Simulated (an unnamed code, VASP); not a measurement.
Two plane-wave programs on Re

INCAR

```
SYSTEM = Re
  PREC = Accurate
  ENCUT = 520
  EDIFF = 1E-7
  ISMEAR = -1
  SIGMA = 0.08
  LREAL = .FALSE.
  LASPH = .TRUE.
  NELM = 80
  ALGO = Normal
  ISIF = 2
  LWAVE = .FALSE.
  LCHARG = .FALSE.
  LDIPOL = .TRUE.
  IDIPOL = 3
  DIPOL = 0.5 0.5 0.500
  GGA = PE
  NBANDS = 30
```

KPOINTS

```
regular mesh
0
G
  15 9 1
  0 0 0
```

Contents of POSCAR:

```
Re
1.0
    2.7758621372      0.0000000000      0.0000000000
    0.0000000000      4.4818846070      0.0000000000
    0.0000000000      0.0000000000     21.6093000000
Re
6
Direct
    0.7500000000      0.7500000000      0.3702119773
    0.2500000000      0.2500000000      0.4072942697
    0.2500000000      0.7500000000      0.4814588538
    0.7500000000      0.2500000000      0.5185411462
    0.7500000000      0.7500000000      0.5927057303
    0.2500000000      0.2500000000      0.6297880227
```

Input for the unnamed code:

```yaml
crystal:
  lattice:
    - [2.7758621372, 0.0, 0.0]
    - [0.0, 4.481884607, 0.0]
    - [0.0, 0.0, 21.6093]
  atoms:
    - { symbol: Re, position: [0.75, 0.75, 0.3702119773] }
    - { symbol: Re, position: [0.25, 0.25, 0.4072942697] }
    - { symbol: Re, position: [0.25, 0.75, 0.4814588538] }
    - { symbol: Re, position: [0.75, 0.25, 0.5185411462] }
    - { symbol: Re, position: [0.75, 0.75, 0.5927057303] }
    - { symbol: Re, position: [0.25, 0.25, 0.6297880227] }
kpoints:
  mp_grid: { grid: [15, 9, 1] }
scf:
  occupations: { method: fermi_dirac, width: 0.08 }
hamiltonian:
  xc: pbe
  pseudopotentials: { kind: paw }
output:
  forces: true
  stress: true
  eigenvalues: true
  populations: true
efield:
  axis: 3
  amplitude: 0
  dipole_correction: true
```

Alike in both runs: task single point; functional PBE; k mesh 15 × 9 × 1; occupations fermi-dirac, width 0.08 eV; no spin polarisation.

```csv
,VASP,unnamed code
version,VASP 6.6.1,unnamed code
potentials or method,"VASP PAW PBE potentials, release 64 (Re)","PAW with the unnamed code's default frozen-core files, scalar-relativistic"
plane-wave cutoff (eV),520,420
valence electrons in the cell,42,90
```

|  | VASP | unnamed code | unnamed code less VASP |
| --- | --- | --- | --- |
| rms of the force components (eV/Å) | 0.521 | 0.509 | -0.0119 |

Atom by atom the forces differ by 0.015 eV/Å (rms over components). The functional is the same, so the differences come from potentials, cutoffs and numerics. VASP's potentials hold 42 valence electrons a cell and the unnamed code's 90, so a difference there can come from the potentials and not from the codes.

Spin-orbit coupling is off throughout.

Time and hardware:

- unnamed code: 28 s of wall time on 2 threads of an Arm Neoverse V2, started by `dft run input.yaml --threads 2 --pin off --max-ram 4096MiB --backend cpu --events-out ev --progress --plain --runs-dir out`.

Each run was timed once on a shared host, so it is rough. A run may also have computed things that aren't shown. The unnamed code was a development build. These times show the scale of the cost.
